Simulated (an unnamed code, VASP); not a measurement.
Two plane-wave programs on TiO2

```
CELL_PARAMETERS angstrom
0.00000 2.39683 2.26596
2.39683 0.00000 2.26596
2.39683 2.39683 0.00000
ATOMIC_POSITIONS crystal
Ti 0.00000 0.00000 0.00000
O 0.25000 0.25000 0.25000
O 0.75000 0.75000 0.75000
```

Change from the starting cell: uniaxial_z strain -5.5%.

Alike in both runs: task single point; functional HSE06; k mesh 6 × 6 × 6; no spin polarisation.

```csv
,VASP,unnamed code
version,VASP 6.6.1,unnamed code
potentials or method,"VASP PAW PBE potentials, release 64 (Ti_sv, O)","plane waves, PAW"
plane-wave cutoff (eV),520,420
occupations,"gaussian, width 0.01 eV",fixed
valence electrons in the cell,24,24
```

The unnamed code gave:

| Item | Value |
| --- | --- |
| gap on the k mesh at the Fermi level (eV) | 2.00 |
| pressure (GPa) | 13.7 |
| traceless stress, the component that is largest in VASP (GPa) | 24.80 |

Problem. Estimate VASP's values.

Solution. gap on the k mesh at the Fermi level (eV): 1.97; pressure (GPa): 14.8; traceless stress, the component that is largest in VASP (GPa): 24.66.

The unnamed code's warnings: stress exchange threshold loose, stress scf threshold loose.
